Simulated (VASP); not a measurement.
# SiO in VASP: single point with PBE+D3(BJ)

Aim: the single point of SiO with PBE+D3(BJ).

Everything below comes from runs of VASP 6.6.1. Logs are shortened: lines on timing, memory, paths and dates and some standing lists are left out, and cuts for length are marked.

## 1. The cell of the first run

The cell holds a slab with vacuum, 8 atoms: a = 4.435 Å, b = 2.675 Å, c = 21.714 Å, α = 90.00°, β = 90.00°, γ = 90.00°.

## 2. Single point, PBE+D3(BJ) (layers slid over each other)

Contents of INCAR:

```
SYSTEM = SiO
PREC = Accurate
ENCUT = 520
EDIFF = 1E-6
ISMEAR = 0
SIGMA = 0.05
LREAL = .False.
LASPH = .True.
NELM = 120
ALGO = Normal
ISIF = 2
LWAVE = .False.
LCHARG = .True.
LDIPOL = .True.
IDIPOL = 3
DIPOL = 0.5 0.5 0.402
GGA = PE
IVDW = 12
LELF = .True.
LVHAR = .True.
LVACPOTAV = .True.
NBANDS = 30
GGA_COMPAT = .False.
NELMDL = -8
```

Contents of KPOINTS:

```
Automatic mesh
0
Gamma
  6 10 1
  0 0 0
```

Contents of POSCAR:

```
SiO
1.0
    4.4348218690      0.0000000000      0.0000000000
    0.0000000000      2.6747403133      0.0000000000
    0.0000000000      0.0000000000     21.7143829628
Si O
4 4
Direct
    0.1679831653      0.2500000000      0.3042771923
    0.6679831653      0.7500000000      0.2072359140
    0.6679831653      1.0000000000      0.5970412784
    0.1679831653      0.5000000000      0.5000000000
    0.3920168347      0.7500000000      0.2699174903
   -0.1079831653      0.2500000000      0.2415956160
    0.4439494959      0.5000000000      0.5626815763
    0.9439494959      1.0000000000      0.5343597020
```

Potentials or basis: VASP PAW PBE potentials, release 64 (Si, O).

Launch:

```
cat potpaw_PBE.64/Si/POTCAR potpaw_PBE.64/O/POTCAR > POTCAR
mpirun -np 1 vasp_std > vasp.out
```

OUTCAR:

```text
SYSTEM = SiO
   PREC = Accurate
   ENCUT = 520
   EDIFF = 1E-6
   ISMEAR = 0
   LREAL = .False.
   LASPH = .True.
   NELM = 120
   ISIF = 2
   GGA = PE
   IVDW = 12
   NELMDL = -8
 IVDW          = 12

 ion  position               nearest neighbor table
   1  0.168  0.250  0.304-   5 1.83   5 1.83   6 1.83
   2  0.668  0.750  0.207-   6 1.83   6 1.83   5 1.83
   3  0.668  0.000  0.597-   7 1.83   7 1.83   8 1.83
   4  0.168  0.500  0.500-   8 1.83   8 1.83   7 1.83
   5  0.392  0.750  0.270-   1 1.83   1 1.83   2 1.83
   6  0.892  0.250  0.242-   2 1.83   2 1.83   1 1.83
   7  0.444  0.500  0.563-   3 1.83   3 1.83   4 1.83
   8  0.944  0.000  0.534-   4 1.83   4 1.83   3 1.83

  LATTYP: Found a simple orthorhombic cell.
 ALAT       =     2.6747403133
 B/A-ratio  =     1.6580382951
 C/A-ratio  =     8.1183144602

  Lattice vectors:

 A1 = (   0.0000000000,  -2.6747403133,   0.0000000000)
 A2 = (   4.4348218690,   0.0000000000,   0.0000000000)
 A3 = (   0.0000000000,   0.0000000000,  21.7143829628)

Analysis of symmetry for initial positions (statically):
=====================================================================
 Subroutine PRICEL returns:
 Original cell was already a primitive cell.

 Routine SETGRP: Setting up the symmetry group for a
 simple orthorhombic supercell.

 Subroutine GETGRP returns: Found  2 space group operations
 (whereof  1 operations were pure point group operations)
 out of a pool of  8 trial point group operations.

The static configuration has the point symmetry C_1 .
 The point group associated with its full space group is S_2 .

Analysis of symmetry for dynamics (positions and initial velocities):
=====================================================================
 Subroutine PRICEL returns:
 Original cell was already a primitive cell.

 Routine SETGRP: Setting up the symmetry group for a
 simple orthorhombic supercell.

 Subroutine GETGRP returns: Found  2 space group operations
 (whereof  1 operations were pure point group operations)
 out of a pool of  8 trial point group operations.

The dynamic configuration has the point symmetry C_1 .
 The point group associated with its full space group is S_2 .

 Subroutine INISYM returns: Found  2 space group operations
 (whereof  1 operations are pure point group operations),
 and found     1 'primitive' translations

----------------------------------------------------------------------------------------

                                     Primitive cell

  volume of cell :     257.5759

  direct lattice vectors                    reciprocal lattice vectors
     4.434821869  0.000000000  0.000000000     0.225488200  0.000000000  0.000000000
     0.000000000  2.674740313  0.000000000     0.000000000  0.373868070  0.000000000
     0.000000000  0.000000000 21.714382963     0.000000000  0.000000000  0.046052425

  length of vectors
     4.434821869  2.674740313 21.714382963     0.225488200  0.373868070  0.046052425

  position of ions in fractional coordinates (direct lattice)
     0.167983165  0.250000000  0.304277192
     0.667983165  0.750000000  0.207235914
     0.667983165  0.000000000  0.597041278
     0.167983165  0.500000000  0.500000000
     0.392016835  0.750000000  0.269917490
     0.892016835  0.250000000  0.241595616
     0.443949496  0.500000000  0.562681576
     0.943949496  0.000000000  0.534359702

  ion indices of the primitive-cell ions
   primitive index   ion index
                 1           1
                 2           2
                 3           3
                 4           4
                 5           5
                 6           6
                 7           7
                 8           8

----------------------------------------------------------------------------------------

 KPOINTS: Automatic mesh

Automatic generation of k-mesh.
 Grid dimensions read from file:
 generate k-points for:    6   10    1

 Generating k-lattice:

  Cartesian coordinates                     Fractional coordinates (reciprocal lattice)
     0.037581367  0.000000000  0.000000000     0.166666667  0.000000000  0.000000000
     0.000000000  0.037386807  0.000000000     0.000000000  0.100000000  0.000000000
     0.000000000  0.000000000  0.046052425     0.000000000  0.000000000  1.000000000

  Length of vectors
     0.037581367  0.037386807  0.046052425

  Shift w.r.t. Gamma in fractional coordinates (k-lattice)
     0.000000000  0.000000000  0.000000000

 Subroutine IBZKPT returns following result:
 ===========================================

 Found     32 irreducible k-points:

 Following reciprocal coordinates:
            Coordinates               Weight
  0.000000  0.000000  0.000000      1.000000
  0.166667  0.000000  0.000000      2.000000
  0.333333  0.000000  0.000000      2.000000
  0.500000  0.000000  0.000000      1.000000
  0.000000  0.100000  0.000000      2.000000
  0.166667  0.100000  0.000000      2.000000
[... 16 lines left out ...]
  0.000000  0.400000  0.000000      2.000000
  0.166667  0.400000  0.000000      2.000000
 [... further k-points ...]
   k-points           NKPTS =     32   k-points in BZ     NKDIM =     32   number of bands    NBANDS=     30
   number of dos      NEDOS =    301   number of ions     NIONS =      8
   total plane-waves  NPLWV = 116640
   dimension x,y,z NGX =    36 NGY =   20 NGZ =  162
   dimension x,y,z NGXF=    72 NGYF=   40 NGZF=  324
   ions per type =               4   4
   NGX,Y,Z   is equivalent  to a cutoff of  13.50, 12.43, 12.40 a.u.
   NGXF,Y,Z  is equivalent  to a cutoff of  26.99, 24.86, 24.81 a.u.
 SYSTEM =  SiO
   PREC   = accura    normal or accurate (medium, high low for compatibility)
   ISTART =      0    job   : 0-new  1-cont  2-samecut
   ICHARG =      2    charge: 1-file 2-atom 10-const
   ISPIN  =      1    spin polarized calculation?
   LNONCOLLINEAR =      F non collinear calculations
   LSORBIT =      F    spin-orbit coupling
   LASPH  =      T    aspherical Exc in radial PAW
   ENCUT  =  520.0 eV  38.22 Ry    6.18 a.u.   8.25  4.97 40.37*2*pi/ulx,y,z
   NELM   =    120;   NELMIN=  2; NELMDL= -8     # of ELM steps
   EDIFF  = 0.1E-05   stopping-criterion for ELM
   LREAL  =      F    real-space projection
   EDIFFG = 0.1E-04   stopping-criterion for IOM
   NSW    =      0    number of steps for IOM
   IBRION =     -1    ionic relax: 0-MD 1-quasi-New 2-CG
   NFREE  =      0    steps in history (QN), initial steepest desc. (CG)
   ISIF   =      2    stress and relaxation
   ISYM   =      2    0-nonsym 1-usesym 2-fastsym
   POTIM  = 0.5000    time-step for ionic-motion
   TEBEG  =    0.0;   TEEND  =   0.0 temperature during run
   PSTRESS=    0.0 pullay stress
   NELECT =      40.0000    total number of electrons
   NUPDOWN=      -1.0000    fix difference up-down
   EMIN   =  10.00;   EMAX   =-10.00  energy-range for DOS
   EFERMI =   0.00;   METHOD = LEGACY
   ISMEAR =     0;   SIGMA  =   0.05  broadening in eV -4-tet -1-fermi 0-gaus
   EFERMI_NEDOS =   21; number of points for ismear=-14 and -15
   IALGO  =     38    algorithm
   IMIX   =      4    mixing-type and parameters
     AMIX     =   0.40;   BMIX     =  1.00
     AMIX_MAG =   1.60;   BMIX_MAG =  1.00
  volume/ion in A,a.u.               =      32.20       217.28
  Fermi-wavevector in a.u.,A,eV,Ry     =   0.879954  1.662871 10.535238  0.774318
  Thomas-Fermi vector in A             =   2.000248
   LORBIT       =      0    0 simple, 1 ext, 2 COOP (PROOUT), +10 PAW based schemes
   GGA     = PE    functional components
   LHFCALC =     F    Hartree Fock is set to
   AEXX    =    0.0000 exact exchange contribution
   IVDW    =    12    specifies the selected vdW correction
   LEPSILON=     F    determine dielectric tensor
   LRPA    =     F    only Hartree local field effects (RPA)
 non-spin polarized calculation
 Gauss-broadening in eV      SIGMA  =   0.05
  energy-cutoff  :      520.00
  volume of cell :      257.58
 maximum number of plane-waves:      7002
 NGX is ok and might be reduce to    36
   NGX = 17   NGY =  9   NGZ = 81

 dipolmoment           0.000000      0.000000      0.000027 electrons x Angstroem

 number of electron      39.9999983 magnetization

 dipolmoment           0.000000      0.000000     -0.000003 electrons x Angstroem

 Free energy of the ion-electron system (eV)
  ---------------------------------------------------
  ext. energy  EPLUGINS =         0.00000000
  ---------------------------------------------------
  free energy    TOTEN  =       -52.17252532 eV

  energy without entropy =      -52.17252532  energy(sigma->0) =      -52.17252532

 E-fermi :  -0.4161     XC(G=0):  -4.9902

 val. band max:       -0.6335315972   @ k =   0.0000   0.5000   0.0000
 cond. band min:       0.5528862224   @ k =   0.0000   0.5000   0.0000
 fundamental gap:      1.1864178196
 Fermi energy:        -0.4161410883

 k-point     1 :       0.0000    0.0000    0.0000
  band No.  band energies     occupation
      1     -22.8873      2.00000
      2     -22.8871      2.00000
      3     -21.1043      2.00000
      4     -21.1042      2.00000
      5     -12.1081      2.00000
      6     -12.0973      2.00000
[... 22 lines left out ...]
     29       5.3867      0.00000
     30       5.6452      0.00000

 k-point     2 :       0.1667    0.0000    0.0000
  band No.  band energies     occupation
      1     -22.7899      2.00000
      2     -22.7897      2.00000
      3     -21.2548      2.00000
      4     -21.2547      2.00000
      5     -11.8853      2.00000
      6     -11.8739      2.00000
[... 22 lines left out ...]
     29       5.7056      0.00000
     30       6.1989      0.00000

 k-point     3 :       0.3333    0.0000    0.0000
  band No.  band energies     occupation
      1     -22.5117      2.00000
      2     -22.5115      2.00000
      3     -21.6354      2.00000
      4     -21.6352      2.00000
      5     -11.2814      2.00000
      6     -11.2682      2.00000
[... 682 lines left out ...]
     29       6.5325      0.00000
     30       6.8290      0.00000

 k-point    24 :       0.1667    0.4000    0.0000
  band No.  band energies     occupation
      1     -21.5004      2.00000
      2     -21.5003      2.00000
      3     -20.9215      2.00000
      4     -20.9215      2.00000
      5     -10.7772      2.00000
      6     -10.7737      2.00000
[... 22 lines left out ...]
     29       6.5129      0.00000
     30       6.7103      0.00000

 [... further k-points ...]

------------------------ aborting loop because EDIFF is reached ----------------------------------------

 Edisp (eV)   -1.05192

 E8    (eV) :    -0.3975

  FORCE on cell =-STRESS in cart. coord.  units (eV):
  Direction    XX          YY          ZZ          XY          YZ          ZX
  --------------------------------------------------------------------------------------
  -------------------------------------------------------------------------------------
  Total      -0.08777    -0.05979    -0.31147    -0.02081     0.03034     0.07150
  in kB      -0.54595    -0.37191    -1.93743    -0.12943     0.18874     0.44473
  external pressure =       -0.95 kB  Pullay stress =        0.00 kB

 VOLUME and BASIS-vectors are now :
 -----------------------------------------------------------------------------
  energy-cutoff  :      520.00
  volume of cell :      257.58
      direct lattice vectors                 reciprocal lattice vectors
     4.434821869  0.000000000  0.000000000     0.225488200  0.000000000  0.000000000
     0.000000000  2.674740313  0.000000000     0.000000000  0.373868070  0.000000000
     0.000000000  0.000000000 21.714382963     0.000000000  0.000000000  0.046052425

 POSITION                                       TOTAL-FORCE (eV/Angst)
 -----------------------------------------------------------------------------------
      0.74498      0.66869      6.60719        -0.033911     -0.002470      0.039475
      2.96239      2.00606      4.50000         0.010823     -0.000415      0.001571
      2.96239      0.00000     12.96438        -0.010823      0.000415     -0.001571
      0.74498      1.33737     10.85719         0.033911      0.002470     -0.039475
      1.73852      2.00606      5.86109         0.007840     -0.006778      0.019001
      3.95594      0.66869      5.24610        -0.008460      0.003307     -0.014264
      1.96884      1.33737     12.21828         0.008460     -0.003307      0.014264
      4.18625      0.00000     11.60329        -0.007840      0.006778     -0.019001
 -----------------------------------------------------------------------------------
    total drift:                               -0.000050     -0.000000     -0.000148

  FREE ENERGIE OF THE ION-ELECTRON SYSTEM (eV)
  ---------------------------------------------------
  free  energy   TOTEN  =       -53.2244431891 eV

  energy  without entropy=      -53.2244431891  energy(sigma->0) =      -53.22444319

 vacuum level on the upper side and lower side of the slab         4.678         4.678
```

Run time: 11 min. Hardware: 1 thread of Intel Xeon 8259CL, shared host; peak memory 0.45 GiB.

Results:

```
Free energy                : -53.2244 eV
Largest force              : 0.052 eV/Å
Band gap on the k mesh     : 1.19 eV
Dispersion energy per atom : -0.131 eV
```

Forces on the atoms (eV/Å):
```
Si  -0.034 -0.002  0.039
Si   0.011  0.000  0.002
Si  -0.011  0.000 -0.002
Si   0.034  0.002 -0.039
O    0.008 -0.007  0.019
O   -0.008  0.003 -0.014
O    0.008 -0.003  0.014
O   -0.008  0.007 -0.019
```

Caveat: the cell differs from its parent crystal (layers slid over each other).
